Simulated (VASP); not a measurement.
# Mg2GeN3 (C2/m) in VASP: single point with PBE

Aim: the single point of Mg2GeN3 with PBE.

All numbers are computed with VASP 6.6.1; they aren't measurements. Logs are shortened: lines on timing, memory, paths and dates and some standing lists are left out, and cuts for length are marked.

## 1. The cell of the first run

The structure is monoclinic, space group C2/m (No. 12). Conventional cell: a = 4.783 Å, b = 9.968 Å, c = 3.031 Å, α = 90.00°, β = 90.21°, γ = 90.00°. Within 3.4 Å of Mg (site symmetry 2) lie 6 N at 2.12 to 2.21 Å and 3 Ge at 2.88 to 3.38 Å and 5 Mg at 2.98 to 3.21 Å. Ge (site symmetry 2/m) has 12 N at 2.83 to 3.15 Å and 6 Mg at 2.88 to 3.38 Å and 2 Ge at 3.03 Å within 3.7 Å. N (site symmetry -1) has 4 Mg at 2.12 to 2.13 Å and 4 N at 2.39 to 2.76 Å within 2.8 Å. N (site symmetry 2/m) has 4 Mg at 2.21 Å and 4 N at 2.76 Å and 4 Ge at 2.83 to 2.84 Å within 2.9 Å.

The cell was generated, and may not be a known phase.

## 2. Single point, PBE

The input, INCAR:

```
  PREC = Accurate
  ENCUT = 600
  EDIFF = 1E-6
  ISMEAR = 0
  SIGMA = 0.2
  LREAL = False
  LASPH = True
  NELM = 120
  ALGO = Normal
  ISIF = 2
  LWAVE = False
  LCHARG = False
  GGA = PE
  NBANDS = 26
  GGA_COMPAT = False
```

The input, KPOINTS:

```
regular mesh
0
Gamma
  4 4 5
```

The input, POSCAR:

```
Mg2GeN3
1.0
    2.3915157101     -4.9839079175      0.0191148136
    2.3915157101      4.9839079175      0.0191148136
   -0.0355122922      0.0000000000      3.0306419291
Mg Ge N
2 1 3
Direct
    0.6610038774      0.3389961226      0.0000000000
    0.3389961226      0.6610038774      0.0000000000
    0.0000000000      0.0000000000      0.0000000000
    0.0000000000      0.5000000000      0.5000000000
    0.5000000000      0.0000000000      0.5000000000
    0.5000000000      0.5000000000      0.5000000000
```

Potentials or basis: VASP PAW PBE potentials, release 64 (Mg, Ge_d, N).

The run is started by

```console
cat potpaw_PBE.64/Mg/POTCAR potpaw_PBE.64/Ge_d/POTCAR potpaw_PBE.64/N/POTCAR > POTCAR
mpirun -np 1 vasp_std > vasp.out
```

OUTCAR:

```text
PREC = Accurate
   ENCUT = 600
   EDIFF = 1E-6
   ISMEAR = 0
   LREAL = False
   LASPH = True
   NELM = 120
   ISIF = 2
   GGA = PE

 ion  position               nearest neighbor table
   1  0.661  0.339  0.000-   4 2.12   5 2.12   4 2.13   5 2.13   6 2.21   6 2.21   3 2.88   3 2.88
                             2 2.98   2 2.98   2 3.21
   2  0.339  0.661  0.000-   5 2.12   4 2.12   4 2.13   5 2.13   6 2.21   6 2.21   3 2.88   3 2.88
                             1 2.98   1 2.98   1 3.21
   3  0.000  0.000  0.000-   1 2.88   2 2.88   1 2.88   2 2.88
   4  0.000  0.500  0.500-   2 2.12   1 2.12   1 2.13   2 2.13
   5  0.500  0.000  0.500-   1 2.12   2 2.12   1 2.13   2 2.13
   6  0.500  0.500  0.500-   1 2.21   2 2.21   1 2.21   2 2.21

  LATTYP: Found a base centered monoclinic cell.
 ALAT       =     4.7831841979
 B/A-ratio  =     2.0839289107
 C/A-ratio  =     0.6336469303
 COS(beta)  =    -0.0037246102

  Lattice vectors:

 A1 = (   2.3915157101,  -4.9839079175,   0.0191148136)
 A2 = (   2.3915157101,   4.9839079175,   0.0191148136)
 A3 = (  -0.0355122922,   0.0000000000,   3.0306419291)

Analysis of symmetry for initial positions (statically):
=====================================================================
 Subroutine PRICEL returns:
 Original cell was already a primitive cell.

 Routine SETGRP: Setting up the symmetry group for a
 base centered monoclinic supercell.

 Subroutine GETGRP returns: Found  4 space group operations
 (whereof  4 operations were pure point group operations)
 out of a pool of  4 trial point group operations.

The static configuration has the point symmetry C_2h.

Analysis of symmetry for dynamics (positions and initial velocities):
=====================================================================
 Subroutine PRICEL returns:
 Original cell was already a primitive cell.

 Routine SETGRP: Setting up the symmetry group for a
 base centered monoclinic supercell.

 Subroutine GETGRP returns: Found  4 space group operations
 (whereof  4 operations were pure point group operations)
 out of a pool of  4 trial point group operations.

The dynamic configuration has the point symmetry C_2h.

 Subroutine INISYM returns: Found  4 space group operations
 (whereof  4 operations are pure point group operations),
 and found     1 'primitive' translations

----------------------------------------------------------------------------------------

                                     Primitive cell

  volume of cell :      72.2518

[... 101 lines left out ...]
   NFREE  =      0    steps in history (QN), initial steepest desc. (CG)
   ISIF   =      2    stress and relaxation
   ISYM   =      2    0-nonsym 1-usesym 2-fastsym
   POTIM  = 0.5000    time-step for ionic-motion
   TEBEG  =    0.0;   TEEND  =   0.0 temperature during run
   PSTRESS=    0.0 pullay stress
   NELECT =      33.0000    total number of electrons
   NUPDOWN=      -1.0000    fix difference up-down
   EMIN   =  10.00;   EMAX   =-10.00  energy-range for DOS
   EFERMI =   0.00;   METHOD = LEGACY
   ISMEAR =     0;   SIGMA  =   0.20  broadening in eV -4-tet -1-fermi 0-gaus
   EFERMI_NEDOS =   21; number of points for ismear=-14 and -15
   IALGO  =     38    algorithm
   IMIX   =      4    mixing-type and parameters
     AMIX     =   0.40;   BMIX     =  1.00
     AMIX_MAG =   1.60;   BMIX_MAG =  1.00
  volume/ion in A,a.u.               =      12.04        81.26
  Fermi-wavevector in a.u.,A,eV,Ry     =   1.260753  2.382477 21.626430  1.589498
  Thomas-Fermi vector in A             =   2.394247
   LORBIT       =      0    0 simple, 1 ext, 2 COOP (PROOUT), +10 PAW based schemes
   GGA     = PE    functional components
   LHFCALC =     F    Hartree Fock is set to
   AEXX    =    0.0000 exact exchange contribution
   IVDW    =     0    specifies the selected vdW correction
   LEPSILON=     F    determine dielectric tensor
   LRPA    =     F    only Hartree local field effects (RPA)
 non-spin polarized calculation
 Gauss-broadening in eV      SIGMA  =   0.20
  energy-cutoff  :      600.00
  volume of cell :       72.25
 maximum number of plane-waves:      2438
 NGX is ok and might be reduce to    48

 number of electron      32.9999999 magnetization

 Free energy of the ion-electron system (eV)
  ---------------------------------------------------
  ext. energy  EPLUGINS =         0.00000000
  ---------------------------------------------------
  free energy    TOTEN  =       -28.29020736 eV

  energy without entropy =      -28.23357776  energy(sigma->0) =      -28.26189256

 E-fermi :   4.2009     XC(G=0): -10.8203

 val. band max:        4.1932710180   @ k =   0.2500   0.2500   0.0000
 cond. band min:       4.2591415001   @ k =   0.5000   0.2500   0.4000
 fundamental gap:      0.0658704821
 Fermi energy:         4.2009235784

 k-point     1 :       0.0000    0.0000    0.0000
  band No.  band energies     occupation
      1     -21.0268      2.00000
      2     -21.0262      2.00000
      3     -21.0071      2.00000
      4     -20.9744      2.00000
      5     -20.9516      2.00000
      6     -10.6989      2.00000
[... 685 lines left out ...]
     25      14.8891      0.00000
     26      15.6657      0.00000

 [... further k-points ...]

------------------------ aborting loop because EDIFF is reached ----------------------------------------

  FORCE on cell =-STRESS in cart. coord.  units (eV):
  Direction    XX          YY          ZZ          XY          YZ          ZX
  --------------------------------------------------------------------------------------
  -------------------------------------------------------------------------------------
  Total        0.0762521      0.0057655     -0.2161815      0.0000000      0.0000000      0.0385780
  in kB        1.6908835      0.1278484     -4.7938073      0.0000000      0.0000000      0.8554648
  external PRESSURE =      -0.9916918 kB  Pullay stress =       0.0000000 kB

 VOLUME and BASIS-vectors are now :
 -----------------------------------------------------------------------------
  energy-cutoff  :      600.00
  volume of cell :       72.25
      direct lattice vectors                 reciprocal lattice vectors
     2.391515710 -4.983907917  0.019114814     0.209052850 -0.100322881  0.002449628
     2.391515710  4.983907917  0.019114814     0.209052850  0.100322881  0.002449628
    -0.035512292  0.000000000  3.030641929    -0.002637069  0.000000000  0.329932198

 POSITION                                       TOTAL-FORCE (eV/Angst)
 -----------------------------------------------------------------------------------
      2.39152     -1.60486      0.01911         0.000000      0.009061     -0.000000
      2.39152      1.60486      0.01911        -0.000000     -0.009061      0.000000
      0.00000      0.00000      0.00000         0.000000      0.000000     -0.000000
      1.17800      2.49195      1.52488         0.000000      0.000000     -0.000000
      1.17800     -2.49195      1.52488         0.000000      0.000000     -0.000000
      2.37376      0.00000      1.53444         0.000000      0.000000     -0.000000
 -----------------------------------------------------------------------------------
    total drift:                                0.000000      0.000000     -0.000000

  FREE ENERGIE OF THE ION-ELECTRON SYSTEM (eV)
  ---------------------------------------------------
  free  energy   TOTEN  =       -28.2902073569 eV

  energy  without entropy=      -28.2335777556  energy(sigma->0) =      -28.26189256
```

stdout:

```text
POSCAR found type information on POSCAR MgGeN
 POSCAR found :  3 types and       6 ions
 scaLAPACK will be used
 LDA part: xc-table for (Slater+PW92), standard interpolation
 POSCAR, INCAR and KPOINTS ok, starting setup
 FFT: planning ... GRIDC
 FFT: planning ... GRID_SOFT
 FFT: planning ... GRID
 WAVECAR not read
 entering main loop
```

Run time: 69 s. Hardware: 1 thread of Intel Xeon 8481C, shared host; peak memory 0.26 GiB.

Results:

* Free energy: -28.2902 eV
* Pressure: -0.1 GPa
* Largest force: 0.009 eV/Å
* Band gap on the k mesh: zero (an odd number of electrons rules out a gap without spin polarisation)

Forces on the atoms (eV/Å):
```
Mg   0.000  0.009  0.000
Mg   0.000 -0.009  0.000
Ge   0.000  0.000  0.000
N    0.000  0.000  0.000
N    0.000  0.000  0.000
N    0.000  0.000  0.000
```

Caveat: the k points lie up to 0.41 Å⁻¹ apart, too coarse for converged energies and pressures of a metal; an odd number of electrons without spin polarisation forces a metal; a magnetic or distorted state may lie lower.

The gap in the log of VASP goes by the Fermi energy; the results here count the filled bands.